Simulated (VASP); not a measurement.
# MgO in VASP: further runs

MgO is run at these levels: PBE; tasks: single point.

Everything below comes from runs of VASP 6.6.1. Logs are shortened: lines on timing, memory, paths and dates and some standing lists are left out, and cuts for length are marked.

### 1 The cell of the first run

The cell holds a slab with vacuum, 2 atoms: a = 3.302 Å, b = 3.302 Å, c = 28.000 Å, α = 90.00°, β = 90.00°, γ = 120.00°.

### 2 Single point, PBE

File INCAR:

```
SYSTEM = MgO
ALGO = Normal
DIPOL = 0.5 0.5 0.500
EDIFF = 1E-6
ENCUT = 520
GGA = PE
GGA_COMPAT = .False.
IDIPOL = 3
ISIF = 2
ISMEAR = 0
LASPH = .True.
LCHARG = .False.
LDIPOL = .True.
LREAL = .False.
LWAVE = .False.
NBANDS = 11
NELM = 120
NELMDL = -8
PREC = Accurate
SIGMA = 0.1
```

File KPOINTS:

```
k-points
0
Gamma
  6 6 1
  0 0 0
```

File POSCAR:

```
MgO
1.0
    3.3018696826      0.0000000000      0.0000000000
   -1.6509348413      2.8595030251      0.0000000000
    0.0000000000      0.0000000000     28.0000000000
Mg O
1 1
Direct
    0.3333333333      0.6666666667      0.5000003361
    0.6666666667      0.3333333333      0.4999996639
```

Potentials or basis: VASP PAW PBE potentials, release 64 (Mg, O).

Run with:

```
$ cat potpaw_PBE.64/Mg/POTCAR potpaw_PBE.64/O/POTCAR > POTCAR
$ mpirun -np 1 vasp_std > vasp.out
```

OUTCAR:

```text
SYSTEM = MgO
   EDIFF = 1E-6
   ENCUT = 520
   GGA = PE
   ISIF = 2
   ISMEAR = 0
   LASPH = .True.
   LREAL = .False.
   NELM = 120
   NELMDL = -8
   PREC = Accurate

 ion  position               nearest neighbor table
   1  0.333  0.667  0.500-   2 1.91   2 1.91   2 1.91
   2  0.667  0.333  0.500-   1 1.91   1 1.91   1 1.91

  LATTYP: Found a hexagonal cell.
 ALAT       =     3.3018696826
 C/A-ratio  =     8.4800439422

  Lattice vectors:

 A1 = (   3.3018696826,   0.0000000000,   0.0000000000)
 A2 = (  -1.6509348413,   2.8595030251,   0.0000000000)
 A3 = (   0.0000000000,   0.0000000000,  28.0000000000)

Analysis of symmetry for initial positions (statically):
=====================================================================
 Subroutine PRICEL returns:
 Original cell was already a primitive cell.

 Routine SETGRP: Setting up the symmetry group for a
 hexagonal supercell.

 Subroutine GETGRP returns: Found 12 space group operations
 (whereof 12 operations were pure point group operations)
 out of a pool of 24 trial point group operations.

The static configuration has the point symmetry D_3h.

Analysis of symmetry for dynamics (positions and initial velocities):
=====================================================================
 Subroutine PRICEL returns:
 Original cell was already a primitive cell.

 Routine SETGRP: Setting up the symmetry group for a
 hexagonal supercell.

 Subroutine GETGRP returns: Found 12 space group operations
 (whereof 12 operations were pure point group operations)
 out of a pool of 24 trial point group operations.

The dynamic configuration has the point symmetry D_3h.

 Subroutine INISYM returns: Found 12 space group operations
 (whereof 12 operations are pure point group operations),
 and found     1 'primitive' translations

----------------------------------------------------------------------------------------

                                     Primitive cell

  volume of cell :     264.3678

  direct lattice vectors                    reciprocal lattice vectors
     3.301869683  0.000000000  0.000000000     0.302858712  0.174855559  0.000000000
    -1.650934841  2.859503025  0.000000000     0.000000000  0.349711118  0.000000000
     0.000000000  0.000000000 28.000000000     0.000000000  0.000000000  0.035714286

  length of vectors
     3.301869683  3.301869683 28.000000000     0.349711118  0.349711118  0.035714286

  position of ions in fractional coordinates (direct lattice)
     0.333333333  0.666666667  0.500000336
     0.666666667  0.333333333  0.499999664

  ion indices of the primitive-cell ions
   primitive index   ion index
                 1           1
                 2           2

----------------------------------------------------------------------------------------

 KPOINTS: k-points

Automatic generation of k-mesh.
 Grid dimensions read from file:
 generate k-points for:    6    6    1

 Generating k-lattice:

  Cartesian coordinates                     Fractional coordinates (reciprocal lattice)
     0.050476452  0.029142593  0.000000000     0.166666667  0.000000000  0.000000000
     0.000000000  0.058285186  0.000000000     0.000000000  0.166666667  0.000000000
     0.000000000  0.000000000  0.035714286     0.000000000  0.000000000  1.000000000

  Length of vectors
     0.058285186  0.058285186  0.035714286

  Shift w.r.t. Gamma in fractional coordinates (k-lattice)
     0.000000000  0.000000000  0.000000000

 Subroutine IBZKPT returns following result:
 ===========================================

 Found      7 irreducible k-points:

 Following reciprocal coordinates:
            Coordinates               Weight
  0.000000  0.000000  0.000000      1.000000
  0.166667  0.000000  0.000000      6.000000
  0.333333  0.000000  0.000000      6.000000
  0.500000  0.000000  0.000000      3.000000
  0.166667  0.166667  0.000000      6.000000
  0.333333  0.166667  0.000000     12.000000
  0.333333  0.333333  0.000000      2.000000
   k-points           NKPTS =      7   k-points in BZ     NKDIM =      7   number of bands    NBANDS=     11
   number of dos      NEDOS =    301   number of ions     NIONS =      2
   total plane-waves  NPLWV = 164640
   dimension x,y,z NGX =    28 NGY =   28 NGZ =  210
   dimension x,y,z NGXF=    56 NGYF=   56 NGZF=  420
   ions per type =               1   1
   NGX,Y,Z   is equivalent  to a cutoff of  14.10, 14.10, 12.47 a.u.
   NGXF,Y,Z  is equivalent  to a cutoff of  28.20, 28.20, 24.94 a.u.
 SYSTEM =  MgO
   PREC   = accura    normal or accurate (medium, high low for compatibility)
   ISTART =      0    job   : 0-new  1-cont  2-samecut
   ICHARG =      2    charge: 1-file 2-atom 10-const
   ISPIN  =      1    spin polarized calculation?
   LNONCOLLINEAR =      F non collinear calculations
   LSORBIT =      F    spin-orbit coupling
   LASPH  =      T    aspherical Exc in radial PAW
   ENCUT  =  520.0 eV  38.22 Ry    6.18 a.u.   6.14  6.14 52.06*2*pi/ulx,y,z
   NELM   =    120;   NELMIN=  2; NELMDL= -8     # of ELM steps
   EDIFF  = 0.1E-05   stopping-criterion for ELM
   LREAL  =      F    real-space projection
   EDIFFG = 0.1E-04   stopping-criterion for IOM
   NSW    =      0    number of steps for IOM
   IBRION =     -1    ionic relax: 0-MD 1-quasi-New 2-CG
   NFREE  =      0    steps in history (QN), initial steepest desc. (CG)
   ISIF   =      2    stress and relaxation
   ISYM   =      2    0-nonsym 1-usesym 2-fastsym
   POTIM  = 0.5000    time-step for ionic-motion
   TEBEG  =    0.0;   TEEND  =   0.0 temperature during run
   PSTRESS=    0.0 pullay stress
   NELECT =       8.0000    total number of electrons
   NUPDOWN=      -1.0000    fix difference up-down
   EMIN   =  10.00;   EMAX   =-10.00  energy-range for DOS
   EFERMI =   0.00;   METHOD = LEGACY
   ISMEAR =     0;   SIGMA  =   0.10  broadening in eV -4-tet -1-fermi 0-gaus
   EFERMI_NEDOS =   21; number of points for ismear=-14 and -15
   IALGO  =     38    algorithm
   IMIX   =      4    mixing-type and parameters
     AMIX     =   0.40;   BMIX     =  1.00
     AMIX_MAG =   1.60;   BMIX_MAG =  1.00
  volume/ion in A,a.u.               =     132.18       892.02
  Fermi-wavevector in a.u.,A,eV,Ry     =   0.510155  0.964053  3.541024  0.260258
  Thomas-Fermi vector in A             =   1.523017
   LORBIT       =      0    0 simple, 1 ext, 2 COOP (PROOUT), +10 PAW based schemes
   GGA     = PE    functional components
   LHFCALC =     F    Hartree Fock is set to
   AEXX    =    0.0000 exact exchange contribution
   IVDW    =     0    specifies the selected vdW correction
   LEPSILON=     F    determine dielectric tensor
   LRPA    =     F    only Hartree local field effects (RPA)
 non-spin polarized calculation
 Gauss-broadening in eV      SIGMA  =   0.10
  energy-cutoff  :      520.00
  volume of cell :      264.37
 maximum number of plane-waves:      7140
 NGX is ok and might be reduce to    28
   NGX = 13   NGY = 13   NGZ =105

 dipolmoment           0.000000      0.000000     -0.000000 electrons x Angstroem

 number of electron       7.9999996 magnetization

 dipolmoment           0.000000      0.000000      0.000032 electrons x Angstroem

 Free energy of the ion-electron system (eV)
  ---------------------------------------------------
  ext. energy  EPLUGINS =         0.00000000
  ---------------------------------------------------
  free energy    TOTEN  =       -10.98182137 eV

  energy without entropy =      -10.98182137  energy(sigma->0) =      -10.98182137

 E-fermi :  -4.4472     XC(G=0):  -1.3522

 val. band max:       -4.9490456560   @ k =   0.3333   0.3333   0.0000
 cond. band min:      -1.5822459027   @ k =   0.0000   0.0000   0.0000
 fundamental gap:      3.3667997533
 Fermi energy:        -4.4472122714

 k-point     1 :       0.0000    0.0000    0.0000
  band No.  band energies     occupation
      1     -20.2896      2.00000
      2      -5.8992      2.00000
      3      -5.2812      2.00000
      4      -5.2812      2.00000
      5      -1.5822      0.00000
      6       0.0634      0.00000
      7       0.5750      0.00000
      8       0.9192      0.00000
      9       0.9606      0.00000
     10       1.7998      0.00000
     11       1.8515      0.00000

 k-point     2 :       0.1667    0.0000    0.0000
  band No.  band energies     occupation
      1     -20.1916      2.00000
      2      -5.9216      2.00000
      3      -5.7074      2.00000
      4      -5.3403      2.00000
      5      -0.8216      0.00000
      6       0.4631      0.00000
      7       1.0931      0.00000
      8       1.4058      0.00000
      9       1.5043      0.00000
     10       2.2555      0.00000
     11       2.4033      0.00000

 k-point     3 :       0.3333    0.0000    0.0000
  band No.  band energies     occupation
      1     -19.9885      2.00000
      2      -6.8709      2.00000
      3      -5.4545      2.00000
      4      -5.2865      2.00000
      5       0.8505      0.00000
      6       1.5453      0.00000
      7       2.6301      0.00000
      8       2.8658      0.00000
      9       3.0557      0.00000
     10       3.6099      0.00000
     11       3.9486      0.00000

 k-point     4 :       0.5000    0.0000    0.0000
  band No.  band energies     occupation
      1     -19.8830      2.00000
      2      -7.2636      2.00000
      3      -5.5096      2.00000
      4      -5.0534      2.00000
      5       2.5749      0.00000
      6       2.8085      0.00000
      7       3.3544      0.00000
      8       4.4166      0.00000
      9       5.1340      0.00000
     10       5.1819      0.00000
     11       5.3182      0.00000

 k-point     5 :       0.1667    0.1667    0.0000
  band No.  band energies     occupation
      1     -20.0406      2.00000
      2      -6.5613      2.00000
      3      -5.5529      2.00000
      4      -5.3986      2.00000
      5       0.3640      0.00000
      6       1.2119      0.00000
      7       2.1205      0.00000
      8       2.3812      0.00000
      9       2.5538      0.00000
     10       3.1670      0.00000
     11       3.4598      0.00000

 k-point     6 :       0.3333    0.1667    0.0000
  band No.  band energies     occupation
      1     -19.8847      2.00000
      2      -7.0154      2.00000
      3      -5.8486      2.00000
      4      -5.0613      2.00000
      5       2.3135      0.00000
      6       2.4968      0.00000
      7       4.1575      0.00000
      8       4.3094      0.00000
      9       4.4899      0.00000
     10       4.6241      0.00000
     11       4.8790      0.00000

 k-point     7 :       0.3333    0.3333    0.0000
  band No.  band energies     occupation
      1     -19.8330      2.00000
      2      -6.6281      2.00000
      3      -6.5424      2.00000
      4      -4.9490      2.00000
      5       3.6817      0.00000
      6       4.0311      0.00000
      7       4.1893      0.00000
      8       4.4883      0.00000
      9       5.4325      0.00000
     10       6.0968      0.00000
     11       6.6506      0.00000

------------------------ aborting loop because EDIFF is reached ----------------------------------------

 vacuum level on the upper side and lower side of the slab       (xc-potential included)        -0.010        -0.011

  FORCE on cell =-STRESS in cart. coord.  units (eV):
  Direction    XX          YY          ZZ          XY          YZ          ZX
  --------------------------------------------------------------------------------------
  -------------------------------------------------------------------------------------
  Total       -0.0435914     -0.0435914     -0.0220798      0.0000000     -0.0000000      0.0000000
  in kB       -0.2641821     -0.2641821     -0.1338127      0.0000000     -0.0000000      0.0000000
  external PRESSURE =      -0.2207256 kB  Pullay stress =       0.0000000 kB

 VOLUME and BASIS-vectors are now :
 -----------------------------------------------------------------------------
  energy-cutoff  :      520.00
  volume of cell :      264.37
      direct lattice vectors                 reciprocal lattice vectors
     3.301869683  0.000000000  0.000000000     0.302858712  0.174855559  0.000000000
    -1.650934841  2.859503025  0.000000000     0.000000000  0.349711118  0.000000000
     0.000000000  0.000000000 28.000000000     0.000000000  0.000000000  0.035714286

 POSITION                                       TOTAL-FORCE (eV/Angst)
 -----------------------------------------------------------------------------------
     -0.00000      1.90634     14.00001        -0.000000      0.000000      0.000000
      1.65093      0.95317     13.99999         0.000000      0.000000      0.000000
 -----------------------------------------------------------------------------------
    total drift:                                0.000000     -0.000000      0.013507

  FREE ENERGIE OF THE ION-ELECTRON SYSTEM (eV)
  ---------------------------------------------------
  free  energy   TOTEN  =       -10.9818213669 eV

  energy  without entropy=      -10.9818213669  energy(sigma->0) =      -10.98182137

 vacuum level on the upper side and lower side of the slab         0.575         0.574
```

Run time: 48 s. Hardware: 1 thread of Intel Xeon Platinum 8259CL at 2.50GHz (Skylake/Cascade Lake), shared host; peak memory 0.4 GiB.

What came out:

```yaml
Free_energy: -10.9818 eV
Band_gap_on_the_k_mesh: 3.37 eV (least direct gap 3.70 eV)
```

(Continued in part 2 of 2.)
